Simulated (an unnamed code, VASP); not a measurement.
## Ba: VASP beside the unnamed code

Contents of POSCAR:

```
Ba
1.0
    1.8963500000     -3.5405000000      0.0000000000
    1.8963500000      3.5405000000      0.0000000000
    0.0000000000      0.0000000000      5.7000000000
Ba
1
Direct
    0.0000000000      0.0000000000      0.0000000000
```

Contents of INCAR.step1:

```
SYSTEM = Ba
  ALGO = Normal
  EDIFF = 1E-4
  ENCUT = 520
  GGA = PE
  ISMEAR = 0
  LASPH = .True.
  LCHARG = .False.
  LREAL = .False.
  LWAVE = .True.
  NBANDS = 11
  NELM = 80
  PREC = Accurate
  SIGMA = 0.15
```

INCAR.step2

```
SYSTEM = Ba
  ALGO = Normal
  EDIFF = 1E-6
  ENCUT = 520
  ISIF = 2
  ISMEAR = 0
  ISTART = 1
  LASPH = .True.
  LCHARG = .False.
  LMIXTAU = .True.
  LREAL = .False.
  LWAVE = .False.
  METAGGA = R2SCAN
  NBANDS = 11
  NELM = 80
  PREC = Accurate
  SIGMA = 0.15
```

File KPOINTS:

```
k-points
0
Gamma
  14 14 8
  0 0 0
```

Input for the unnamed code:

```yaml
crystal:
  lattice:
    - [1.89635, -3.5405, 0.0]
    - [1.89635, 3.5405, 0.0]
    - [0.0, 0.0, 5.7]
  atoms:
    - { symbol: Ba, position: [0.0, 0.0, 0.0] }
basis:
  ecutwfc: 500
kpoints:
  mp_grid: { grid: [14, 14, 8] }
hamiltonian:
  xc: r2scan
scf:
  occupations: { method: gaussian, width: 0.15 }
output:
  forces: true
  stress: true
  eigenvalues: true
  write_density: true
  write_potential: true
  elf: true
  volumetric_format: npy
```

Change from the starting cell: strain -0.030 along x and y, +0.000 along z, atoms carried along.

Alike in both runs: task single point; functional r2SCAN; k mesh 14 × 14 × 8; occupations gaussian, width 0.15 eV; no spin polarisation.

|  | VASP | unnamed code |
| --- | --- | --- |
| version | VASP 6.6.1 | unnamed code |
| potentials or method | VASP PAW PBE potentials, release 64 (Ba_sv) | scalar-relativistic, plane waves, PAW |
| plane-wave cutoff (eV) | 520 | 500 |
| valence electrons in the cell | 10 | 10 |

|  | VASP | unnamed code | unnamed code less VASP |
| --- | --- | --- | --- |
| gap on the k mesh at the Fermi level (eV) | none | none | - |
| pressure (GPa) | 1.1 | 1.0 | -0.11 |
| traceless stress, the component that is largest in VASP (GPa) | -3.76 | -3.67 | +0.087 |

VASP's potentials were made for PBE, not for r2SCAN. A gap of «none» marks a metal or a gap that the smearing closes. With one functional, cell and mesh, what is left measures potentials, basis and numerics.

Spin-orbit coupling is off throughout.

Run times:

- unnamed code: 47 s of wall time on 1 thread of an Arm Neoverse V1, started by `dft run input.yaml --threads 1 --pin off --max-ram 2560MiB --backend cpu --events-out ev --progress --plain --runs-dir out`.

Each run was timed once on a host shared with other jobs, which can slow it. A run may also have computed things that aren't shown. The unnamed code was a development build.
